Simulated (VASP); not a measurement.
Here is a VASP 6.6.1 calculation.

The input INCAR:

```
SYSTEM = TaN
PREC = Accurate ; ENCUT = 600
EDIFF = 1E-7 ; ISMEAR = 1
SIGMA = 0.1 ; LREAL = .FALSE.
LASPH = .TRUE. ; NELM = 120
ALGO = Normal ; ISIF = 3
LWAVE = .FALSE. ; LCHARG = .FALSE.
GGA = PE ; IBRION = 2
NSW = 80 ; EDIFFG = -0.01
PSTRESS = 100.0 ; GGA_COMPAT = .FALSE.
NELMIN = 4
```

The input KPOINTS:

```
Automatic mesh
0
G
  10 10 10
  0 0 0
```

File POSCAR:

```
TaN
1.0
    0.0000000000      2.1790000000      2.1790000000
    2.1790000000      0.0000000000      2.1790000000
    2.1790000000      2.1790000000      0.0000000000
Ta N
1 1
Direct
    0.5000000000      0.5000000000      0.5000000000
    0.0000000000      0.0000000000      0.0000000000
```

Potentials or basis: VASP PAW PBE potentials, release 64 (Ta_pv, N).

The run is started by

```sh
$ cat potpaw_PBE.64/Ta_pv/POTCAR potpaw_PBE.64/N/POTCAR > POTCAR
$ mpirun -np 1 vasp_std > vasp.out
```

(1) Predict the relaxed volume.

(2) Predict the space group after relaxing (to 0.1 Å).

(3) What does it give for the band gap on the k mesh?

(4) What does it give for the relaxed cell?

Results:

(1) 10.49 Å³/atom.

(2) Fm-3m (No. 225).

(3) zero (bands 8 and 9 overlap by 4.09 eV).

(4) a = 3.096 Å, b = 3.096 Å, c = 3.096 Å, α = 60.00°, β = 60.00°, γ = 60.00°.

Caveat: the cell is relaxed towards a set pressure, so the run minimises the enthalpy, not the energy; the highest band is partly filled, so the run has too few bands; spin-orbit coupling is left out, which moves the levels of the heavy elements.

The PBE cell relaxation behind this (2 atoms in its input) took 44 s of wall time on one MPI rank of Intel Xeon (Emerald Rapids). The host was shared with other jobs.
